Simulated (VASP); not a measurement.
Write the native input for VASP 6.6.1 that does the following.

```yaml
Task: single point
Functional: r2SCAN
Potentials_or_basis: VASP PAW PBE potentials, release 64 (Na_sv, F)
Cutoff: 1250 eV
k_mesh: 8 × 8 × 8
Occupations: gaussian, width 0.02 eV
Spin: no spin polarisation
Dipole_correction: no
Further_INCAR_settings: ALGO = Normal; EDIFF = 1e-06; NBANDS = 15
```

The system is NaF.

```xyz
2
Lattice="2.7934 0.0000 0.0000 0.0000 2.7934 0.0000 0.0000 0.0000 2.7934" Properties=species:S:1:pos:R:3 pbc="T T T"
Na    0.0000    0.0000    0.0000
F     1.3967    1.3967    1.3967
```

The input as run:

POSCAR

```
NaF
1.0
    2.7933665414      0.0000000000      0.0000000000
    0.0000000000      2.7933665414      0.0000000000
    0.0000000000      0.0000000000      2.7933665414
Na F
1 1
Direct
    0.0000000000      0.0000000000      0.0000000000
    0.5000000000      0.5000000000      0.5000000000
```

INCAR.step1

```
SYSTEM = NaF
  PREC = Accurate
  ENCUT = 1250
  ISMEAR = 0
  SIGMA = 0.02
  LREAL = .False.
  LASPH = .True.
  NELM = 120
  NBANDS = 15
  GGA = PE
  ALGO = Normal
  EDIFF = 1E-5
  LWAVE = .True.
  LCHARG = .False.
  GGA_COMPAT = .False.
```

INCAR.step2

```
SYSTEM = NaF
  PREC = Accurate
  ENCUT = 1250
  EDIFF = 1E-6
  ISMEAR = 0
  SIGMA = 0.02
  LREAL = .False.
  LASPH = .True.
  NELM = 120
  ALGO = Normal
  ISIF = 2
  LWAVE = .False.
  LCHARG = .False.
  METAGGA = R2SCAN
  LMIXTAU = .True.
  NBANDS = 15
  ISTART = 1
  GGA_COMPAT = .False.
```

KPOINTS

```
Automatic mesh
0
Gamma
  8 8 8
  0 0 0
```

Potentials or basis: VASP PAW PBE potentials, release 64 (Na_sv, F).

Run with:

```console
$ cat potpaw_PBE.64/Na_sv/POTCAR potpaw_PBE.64/F/POTCAR > POTCAR
$ cp INCAR.step1 INCAR
$ mpirun -np 1 vasp_std > vasp.out
$ cp INCAR.step2 INCAR
$ mpirun -np 1 vasp_std > vasp.out
```

It gave:

```yaml
Pressure: 0.1 GPa
Band_gap_on_the_k_mesh: 7.05 eV (least direct gap 7.40 eV)
```

Caveat: the PAW data sets were made with another functional, which shifts forces and pressure a little.

Run time: 39 s on 1 thread of Intel(R) Xeon(R) Platinum 8488C (Sapphire Rapids), on a shared host, peak memory 0.19 GiB.
